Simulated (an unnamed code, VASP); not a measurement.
One calculation of HgTe, two programs

File INCAR:

```
SYSTEM = HgTe
PREC     = Accurate       ! precision mode
ENCUT    = 520            ! plane-wave cutoff, eV
EDIFF    = 1E-6           ! SCF threshold, eV
ISMEAR   = 0              ! smearing method
SIGMA    = 0.02           ! smearing width, eV
LREAL    = .False.        ! projectors in reciprocal space
LASPH    = .True.         ! aspherical terms in the spheres
NELM     = 100            ! most SCF steps
ALGO     = Normal         ! electronic algorithm
ISIF     = 2              ! what is computed and relaxed
LWAVE    = .False.        ! write WAVECAR
LCHARG   = .False.        ! write CHGCAR
GGA      = PS             ! functional
NBANDS   = 36             ! bands
```

The input KPOINTS:

```
regular mesh
0
Gamma
  2 2 1
  0 0 0
```

Contents of POSCAR:

```
HgTe
1.0
    4.6424429264      0.0059962511     -0.0007900577
   -2.3160285574      3.9718876761     -0.0128835687
   -0.0017688822     -0.0343290411     10.3483959056
Hg Te
3 3
Direct
    0.2920638526      0.2804832855     -0.0052256170
   -0.0067127915      0.6882725867      0.6532619996
    0.7269363640     -0.0221242107      0.3383654017
    0.4869528383      0.4755015998      0.4779970441
   -0.0017552248      0.5183156589      0.1756623985
    0.4991542618     -0.0173562254      0.8372897504
```

Input for the unnamed code:

```yaml
crystal:
  lattice:
    - [4.6424429264, 0.0059962511, -0.0007900577]
    - [-2.3160285574, 3.9718876761, -0.0128835687]
    - [-0.0017688822, -0.0343290411, 10.3483959056]
  atoms:
    - { symbol: Hg, position: [0.2920638526, 0.2804832855, -0.005225617] }
    - { symbol: Hg, position: [-0.0067127915, 0.6882725867, 0.6532619996] }
    - { symbol: Hg, position: [0.726936364, -0.0221242107, 0.3383654017] }
    - { symbol: Te, position: [0.4869528383, 0.4755015998, 0.4779970441] }
    - { symbol: Te, position: [-0.0017552248, 0.5183156589, 0.1756623985] }
    - { symbol: Te, position: [0.4991542618, -0.0173562254, 0.8372897504] }
basis:
  ecutwfc: 420
kpoints:
  mp_grid: { grid: [2, 2, 1] }
hamiltonian:
  xc: pbesol
scf:
  occupations: { method: gaussian, width: 0.02 }
output:
  forces: true
  stress: true
  eigenvalues: true
```

Change from the starting cell: kmesh displaced: [2, 2, 1] Gamma-centred.

Alike in both runs: task single point; functional PBEsol; k mesh 2 × 2 × 1; occupations gaussian, width 0.02 eV; no spin polarisation.

|  | VASP | unnamed code |
| --- | --- | --- |
| version | VASP 6.6.1 | unnamed code |
| potentials or method | VASP PAW PBE potentials, release 64 (Hg, Te), cutoff 520 eV | scalar-relativistic, plane waves, PAW |
| valence electrons in the cell | 54 | 108 |

The unnamed code gave:

```
gap on the k mesh at the Fermi level (eV)                     : 0.36
least direct gap on the mesh (eV)                             : 0.90
pressure (GPa)                                                : 3.1
traceless stress, the component that is largest in VASP (GPa) : 2.61
rms of the force components (eV/Å)                            : 0.920
```

Which values does VASP return?

gap on the k mesh at the Fermi level (eV): 0.35; least direct gap on the mesh (eV): 0.89; pressure (GPa): 3.3; traceless stress, the component that is largest in VASP (GPa): 2.66; rms of the force components (eV/Å): 0.945.

VASP's potentials were made for PBE, not for PBEsol. Atom by atom the forces differ by 0.033 eV/Å (rms over components). With one functional, cell and mesh, what is left measures potentials, basis and numerics. VASP's potentials hold 54 valence electrons a cell and the unnamed code's 108, so a difference there can come from the potentials and not from the codes.

The k mesh is coarse, so the values compare programs but aren't converged. Neither program's run includes spin-orbit coupling.

Run times:

- unnamed code: 3.3 s of wall time on 1 thread of an Arm Neoverse V1, started by `dft run input.yaml --threads 1 --pin off --max-ram 2560MiB --backend cpu --events-out ev --progress --plain --runs-dir out`.

Each time is that of a single run on a host shared with other jobs, which can slow it. A run may also have computed things that aren't shown. The unnamed code was a development build.
